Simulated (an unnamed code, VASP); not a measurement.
# Two plane-wave programs on Cr

```
CELL_PARAMETERS angstrom
4.02837 0.00000 0.00000
-2.01419 3.48867 0.00000
0.00000 0.00000 18.46690
ATOMIC_POSITIONS crystal
Cr 0.00000 0.00000 0.43458
Cr 0.33333 0.66667 0.48334
Cr 0.66667 0.33333 0.51666
Cr 0.00000 0.00000 0.56542
```

Alike in both runs: functional PBE; k mesh 10 × 10 × 1; occupations fermi-dirac, width 0.08 eV; collinear spin.

The unnamed code relaxed the structure, and its values are those at the end. VASP's run is a single point on that final structure, the one shown.

|  | VASP | unnamed code |
| --- | --- | --- |
| version | VASP 6.6.1 | unnamed code |
| potentials or method | VASP PAW PBE potentials, release 64 (Cr_pv) | PAW with the unnamed code's default frozen-core files, scalar-relativistic |
| plane-wave cutoff (eV) | 400 | 420 |
| valence electrons in the cell | 48 | 56 |

```csv
,VASP,unnamed code,unnamed code less VASP
rms of the force components (eV/Å),0.518,0.004,-0.5145
net moment per atom (μB),0.85,0.00,-0.853
size of the moment on the site where the two differ most (μB),1.20,2.06,+0.864
```

The net moments are unlike, so the other rows may belong to different states. Site moments also hang on the region over which each program counts them. VASP's potentials hold 48 valence electrons a cell and the unnamed code's 56, so a difference there can come from the potentials and not from the codes. The unnamed code's warnings: seeded moment not kept, stress scf threshold loose.

How long it took:

- unnamed code: 87 s of wall time on 2 threads of an Intel Xeon Platinum 8375C (Ice Lake), started by `dft run input.yaml --threads 2 --pin off --max-ram 6144MiB --backend cpu --events-out ev --progress --plain --runs-dir out`.

Each time is that of a single run on a host shared with other jobs, which can slow it. The unnamed code's time covers its whole relaxation, of 5 steps. The unnamed code was a development build.
